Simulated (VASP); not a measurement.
# ZrC (Fm-3m) in VASP: a series of runs, part 2 of 2

VASP 6.6.1. The steps go on from the part before.

## Step 3: Single point, r2SCAN+D3(BJ)

This run uses another cell than the first one, of 12.29 Å³/atom.

The input, POSCAR:

```
ZrC
1.0
    0.0000000000      2.3077821937      2.3077821937
    2.3077821937      0.0000000000      2.3077821937
    2.3077821937      2.3077821937      0.0000000000
Zr C
1 1
Direct
    0.5000000000      0.5000000000      0.5000000000
    0.0000000000      0.0000000000      0.0000000000
```

The input, INCAR.step1:

```
PREC = Accurate ; ENCUT = 660
ISMEAR = -4 ; SIGMA = 0.1
LREAL = False ; LASPH = True
NELM = 120 ; NBANDS = 15
GGA = PE ; ALGO = Normal
EDIFF = 1E-5 ; LWAVE = True
LCHARG = False ; GGA_COMPAT = False
```

The input, INCAR.step2:

```
PREC = Accurate ; ENCUT = 660
EDIFF = 1E-6 ; ISMEAR = -4
SIGMA = 0.1 ; LREAL = False
LASPH = True ; NELM = 120
ALGO = Normal ; ISIF = 2
LWAVE = False ; LCHARG = False
METAGGA = R2SCAN ; LMIXTAU = True
IVDW = 12 ; VDW_S6 = 1.0
VDW_S8 = 0.78981345 ; VDW_A1 = 0.49484001
VDW_A2 = 5.73083694 ; NBANDS = 15
ISTART = 1 ; GGA_COMPAT = False
```

The input, KPOINTS:

```
regular mesh
0
Gamma
  16 16 16
```

Potentials or basis: VASP PAW PBE potentials, release 64 (Zr_sv, C).

Launch:

```sh
$ cat potpaw_PBE.64/Zr_sv/POTCAR potpaw_PBE.64/C/POTCAR > POTCAR
$ cp INCAR.step1 INCAR
$ mpirun -np 1 vasp_std > vasp.out
$ cp INCAR.step2 INCAR
$ mpirun -np 1 vasp_std > vasp.out
```

OUTCAR:

```text
PREC = Accurate
   ENCUT = 660
   EDIFF = 1E-6
   ISMEAR = -4
   LREAL = False
   LASPH = True
   NELM = 120
   ISIF = 2
   METAGGA = R2SCAN
   IVDW = 12
   ISTART = 1
 IVDW          = 12

 ion  position               nearest neighbor table
   1  0.500  0.500  0.500-   2 2.31   2 2.31   2 2.31   2 2.31   2 2.31   2 2.31
   2  0.000  0.000  0.000-   1 2.31   1 2.31   1 2.31   1 2.31   1 2.31   1 2.31

  LATTYP: Found a face centered cubic cell.
 ALAT       =     4.6155643874

  Lattice vectors:

 A1 = (   0.0000000000,   2.3077821937,   2.3077821937)
 A2 = (   2.3077821937,   0.0000000000,   2.3077821937)
 A3 = (   2.3077821937,   2.3077821937,   0.0000000000)

Analysis of symmetry for initial positions (statically):
=====================================================================
 Subroutine PRICEL returns:
 Original cell was already a primitive cell.

 Routine SETGRP: Setting up the symmetry group for a
 face centered cubic supercell.

 Subroutine GETGRP returns: Found 48 space group operations
 (whereof 48 operations were pure point group operations)
 out of a pool of 48 trial point group operations.

The static configuration has the point symmetry O_h .

Analysis of symmetry for dynamics (positions and initial velocities):
=====================================================================
 Subroutine PRICEL returns:
 Original cell was already a primitive cell.

 Routine SETGRP: Setting up the symmetry group for a
 face centered cubic supercell.

 Subroutine GETGRP returns: Found 48 space group operations
 (whereof 48 operations were pure point group operations)
 out of a pool of 48 trial point group operations.

The dynamic configuration has the point symmetry O_h .

 Subroutine INISYM returns: Found 48 space group operations
 (whereof 48 operations are pure point group operations),
 and found     1 'primitive' translations

----------------------------------------------------------------------------------------

                                     Primitive cell

  volume of cell :      24.5818

  direct lattice vectors                    reciprocal lattice vectors
     0.000000000  2.307782194  2.307782194    -0.216658228  0.216658228  0.216658228
     2.307782194  0.000000000  2.307782194     0.216658228 -0.216658228  0.216658228
     2.307782194  2.307782194  0.000000000     0.216658228  0.216658228 -0.216658228

  length of vectors
     3.263696877  3.263696877  3.263696877     0.375263058  0.375263058  0.375263058

  position of ions in fractional coordinates (direct lattice)
     0.500000000  0.500000000  0.500000000
     0.000000000  0.000000000  0.000000000

  ion indices of the primitive-cell ions
   primitive index   ion index
                 1           1
                 2           2

----------------------------------------------------------------------------------------

 KPOINTS: regular mesh

Automatic generation of k-mesh.
 Grid dimensions read from file:
 generate k-points for:   16   16   16

[... 27 lines left out ...]
  0.312500  0.000000  0.000000      8.000000
[... 16 lines left out ...]
 -0.125000  0.062500  0.000000     24.000000
 -0.062500  0.062500  0.000000     12.000000
 [... further k-points ...]
   k-points           NKPTS =    145   k-points in BZ     NKDIM =    145   number of bands    NBANDS=     15
   number of dos      NEDOS =    301   number of ions     NIONS =      2
   total plane-waves  NPLWV =  21952
   dimension x,y,z NGX =    28 NGY =   28 NGZ =   28
   dimension x,y,z NGXF=    56 NGYF=   56 NGZF=   56
   ions per type =               1   1
   NGX,Y,Z   is equivalent  to a cutoff of  14.26, 14.26, 14.26 a.u.
   NGXF,Y,Z  is equivalent  to a cutoff of  28.53, 28.53, 28.53 a.u.
 SYSTEM =  unknown system
   PREC   = accura    normal or accurate (medium, high low for compatibility)
   ISTART =      1    job   : 0-new  1-cont  2-samecut
   ICHARG =      0    charge: 1-file 2-atom 10-const
   ISPIN  =      1    spin polarized calculation?
   LNONCOLLINEAR =      F non collinear calculations
   LSORBIT =      F    spin-orbit coupling
   LASPH  =      T    aspherical Exc in radial PAW
   ENCUT  =  660.0 eV  48.51 Ry    6.96 a.u.   6.84  6.84  6.84*2*pi/ulx,y,z
   NELM   =    120;   NELMIN=  2; NELMDL=  0     # of ELM steps
   EDIFF  = 0.1E-05   stopping-criterion for ELM
   LREAL  =      F    real-space projection
   EDIFFG = 0.1E-04   stopping-criterion for IOM
   NSW    =      0    number of steps for IOM
   IBRION =     -1    ionic relax: 0-MD 1-quasi-New 2-CG
   NFREE  =      0    steps in history (QN), initial steepest desc. (CG)
   ISIF   =      2    stress and relaxation
   ISYM   =      2    0-nonsym 1-usesym 2-fastsym
   POTIM  = 0.5000    time-step for ionic-motion
   TEBEG  =    0.0;   TEEND  =   0.0 temperature during run
   PSTRESS=    0.0 pullay stress
   NELECT =      16.0000    total number of electrons
   NUPDOWN=      -1.0000    fix difference up-down
   EMIN   =  10.00;   EMAX   =-10.00  energy-range for DOS
   EFERMI =   0.00;   METHOD = LEGACY
   ISMEAR =    -4;   SIGMA  =   0.10  broadening in eV -4-tet -1-fermi 0-gaus
   EFERMI_NEDOS =   21; number of points for ismear=-14 and -15
   IALGO  =     38    algorithm
   IMIX   =      4    mixing-type and parameters
     AMIX     =   0.40;   BMIX     =  1.00
     AMIX_MAG =   1.60;   BMIX_MAG =  1.00
  volume/ion in A,a.u.               =      12.29        82.94
  Fermi-wavevector in a.u.,A,eV,Ry     =   1.418764  2.681074 27.387029  2.012890
  Thomas-Fermi vector in A             =   2.539855
   LORBIT       =      0    0 simple, 1 ext, 2 COOP (PROOUT), +10 PAW based schemes
   METAGGA = R2SCAN    functional components
   LHFCALC =     F    Hartree Fock is set to
   AEXX    =    0.0000 exact exchange contribution
   IVDW    =    12    specifies the selected vdW correction
   LEPSILON=     F    determine dielectric tensor
   LRPA    =     F    only Hartree local field effects (RPA)
 non-spin polarized calculation
 Fermi weights with tetrahedron method witout Bloechl corrections
  energy-cutoff  :      660.00
  volume of cell :       24.58
 maximum number of plane-waves:       960
   NGX = 13   NGY = 13   NGZ = 13

 number of electron      16.0000000 magnetization

 Free energy of the ion-electron system (eV)
  ---------------------------------------------------
  ext. energy  EPLUGINS =         0.00000000
  ---------------------------------------------------
  free energy    TOTEN  =       -34.64382929 eV

  energy without entropy =      -34.64382929  energy(sigma->0) =      -34.64382929

 E-fermi :  10.3335     XC(G=0): -13.2454

 val. band max:       10.4994837848   @ k =   0.0625   0.0000   0.0000
 cond. band min:      10.2685877606   @ k =   0.3750   0.3125   0.0000
 fundamental gap:     -0.2308960242
 Fermi energy:        10.3334526715

 k-point     1 :       0.0000    0.0000    0.0000
  band No.  band energies     occupation
      1     -39.3193      2.00000
      2     -16.2790      2.00000
      3     -16.2790      2.00000
      4     -16.2790      2.00000
      5      -1.9408      2.00000
      6      11.2235      0.02073
      7      11.2235      0.00000
      8      11.2235      0.00000
      9      11.6243      0.00000
     10      11.6243      0.00000
     11      11.6243      0.00000
     12      13.4206      0.00000
     13      13.4206      0.00000
     14      18.8956      0.00000
[... 401 lines left out ...]
      2     -16.3862      2.00000
      3     -16.3065      2.00000
      4     -16.2800      2.00000
      5      -1.6773      2.00000
      6       9.8354      1.98398
      7      10.0083      1.72874
      8      10.2681      1.43893
      9      11.7818      0.00000
     10      12.4315      0.00000
     11      12.4501      0.00000
     12      14.1164      0.00000
     13      15.0473      0.00000
     14      19.4180      0.00000
     15      22.2214      0.00000

 [... further k-points ...]

------------------------ aborting loop because EDIFF is reached ----------------------------------------

 Edisp (eV)   -0.40165

 E8    (eV) :    -0.1495

  FORCE on cell =-STRESS in cart. coord.  units (eV):
  Direction    XX          YY          ZZ          XY          YZ          ZX
  --------------------------------------------------------------------------------------
  -------------------------------------------------------------------------------------
  Total       2.07318     2.07318     2.07318    -0.00000    -0.00000     0.00000
  in kB     135.12391   135.12391   135.12391    -0.00000    -0.00000     0.00000
  external pressure =      135.12 kB  Pullay stress =        0.00 kB

 VOLUME and BASIS-vectors are now :
 -----------------------------------------------------------------------------
  energy-cutoff  :      660.00
  volume of cell :       24.58
      direct lattice vectors                 reciprocal lattice vectors
     0.000000000  2.307782194  2.307782194    -0.216658228  0.216658228  0.216658228
     2.307782194  0.000000000  2.307782194     0.216658228 -0.216658228  0.216658228
     2.307782194  2.307782194  0.000000000     0.216658228  0.216658228 -0.216658228

 POSITION                                       TOTAL-FORCE (eV/Angst)
 -----------------------------------------------------------------------------------
      2.30778      2.30778      2.30778        -0.000000     -0.000000     -0.000000
      0.00000      0.00000      0.00000         0.000000      0.000000      0.000000
 -----------------------------------------------------------------------------------
    total drift:                                0.000000      0.000000      0.000000

  FREE ENERGIE OF THE ION-ELECTRON SYSTEM (eV)
  ---------------------------------------------------
  free  energy   TOTEN  =       -35.0454822385 eV

  energy  without entropy=      -35.0454822385  energy(sigma->0) =      -35.04548224
```

It took 4.7 min on 1 thread of Intel Xeon (Emerald Rapids), shared host; peak memory 0.23 GiB.

Results:

```yaml
Free_energy: -35.0455 eV
Pressure: 13.5 GPa
Band_gap_on_the_k_mesh: zero (bands 8 and 9 overlap by 1.34 eV)
Dispersion_energy_per_atom: -0.201 eV
```

Levels at points of the mesh, in eV from the Fermi level:
```
           k point  band 5  band 6  band 7  band 8  band 9  band 10  band 11  band 12
(0.00, 0.00, 0.00)  -12.27    0.89    0.89    0.89    1.29     1.29     1.29     3.09
(0.50, 0.00, 0.00)   -8.88   -5.74   -3.35   -3.35    5.08     5.08     6.03     7.18
(0.50, 0.50, 0.00)  -11.20   -2.15   -1.86    0.03    0.03     4.88     6.35     6.35
```

Caveat: the cell stands under pressure; the PAW data sets were made with another functional, which shifts forces and pressure a little; tetrahedron occupations give inexact forces and stress in metals.

The gap in the log of VASP goes by the Fermi energy; the results here count the filled bands.